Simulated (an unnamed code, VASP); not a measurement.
## Mo2Ru3: VASP beside the unnamed code

The input INCAR:

```
PREC = Accurate
ENCUT = 600
EDIFF = 1E-6
ISMEAR = 0
SIGMA = 0.1
LREAL = False
LASPH = True
NELM = 100
ALGO = Fast
ISIF = 3
LWAVE = False
LCHARG = False
GGA = PE
IBRION = 2
NSW = 100
EDIFFG = -0.01
```

File KPOINTS:

```
regular mesh
0
Gamma
  12 12 12
```

Contents of POSCAR:

```
Mo2Ru3
1.0
    2.2075379906      1.2745226531      4.3971654436
   -2.2075379906      1.2745226531      4.3971654436
    0.0000000000     -2.5490453062      4.3971654436
Mo Ru
2 3
Direct
    0.8064928320      0.8064928320      0.8064928320
    0.1935071680      0.1935071680      0.1935071680
    0.3906583755      0.3906583755      0.3906583755
    0.0000000000      0.0000000000      0.0000000000
    0.6093416245      0.6093416245      0.6093416245
```

Input for the unnamed code:

```yaml
crystal:
  lattice:
    - [2.2075379906, 1.2745226531, 4.3971654436]
    - [-2.2075379906, 1.2745226531, 4.3971654436]
    - [0.0, -2.5490453062, 4.3971654436]
  atoms:
    - { symbol: Mo, position: [0.806492832, 0.806492832, 0.806492832] }
    - { symbol: Mo, position: [0.193507168, 0.193507168, 0.193507168] }
    - { symbol: Ru, position: [0.3906583755, 0.3906583755, 0.3906583755] }
    - { symbol: Ru, position: [0.0, 0.0, 0.0] }
    - { symbol: Ru, position: [0.6093416245, 0.6093416245, 0.6093416245] }
basis:
  ecutwfc: 420
kpoints:
  mp_grid: { grid: [12, 12, 12] }
hamiltonian:
  xc: pbe
scf:
  occupations: { method: gaussian, width: 0.1 }
output:
  forces: true
  stress: true
  eigenvalues: true
  write_density: true
  write_potential: true
  elf: true
  volumetric_format: npy
relax:
  adjacent_minimum: "off"
  f_tol: 0.01
  max_steps: 80
  cell: { stress_tol: 0.05 }
```

Alike in both runs: task relaxation of cell and atoms; functional PBE; k mesh 12 × 12 × 12; occupations gaussian, width 0.1 eV; no spin polarisation.

|  | VASP | unnamed code |
| --- | --- | --- |
| version | VASP 6.6.1 | unnamed code |
| potentials or method | VASP PAW PBE potentials, release 64 (Mo_sv, Ru_pv) | scalar-relativistic, plane waves, PAW |
| plane-wave cutoff (eV) | 600 | 420 |
| valence electrons in the cell | 70 | 76 |

```csv
,VASP,unnamed code,unnamed code less VASP
"gap on the k mesh at the Fermi level, each at its own relaxed structure (eV)",none,none,-
relaxed volume (Å³/atom),14.85,14.85,-0.001
relaxed length of the cell vector where the two differ most in proportion (Å),5.084,5.084,0.0000
```

A gap of «none» marks a metal or a gap that the smearing closes. VASP's potentials hold 70 valence electrons a cell and the unnamed code's 76, so a difference there can come from the potentials and not from the codes.

How long it took:

|  | VASP | unnamed code |
| --- | --- | --- |
| wall time | not given | 230 s |
| run on | 1 core | 1 thread |
| processor | virtual AMD Turin | Intel Xeon at 2.7 GHz |
| launch command | `mpirun -np 1 vasp_std > vasp.out` | `dft run input.yaml --threads 1 --pin off --max-ram 2560MiB --backend cpu --events-out ev --progress --plain --runs-dir out` |

Each time is that of a single run on a host shared with other jobs, which can slow it. The unnamed code's time covers its whole relaxation, of 5 steps. The unnamed code was a development build.
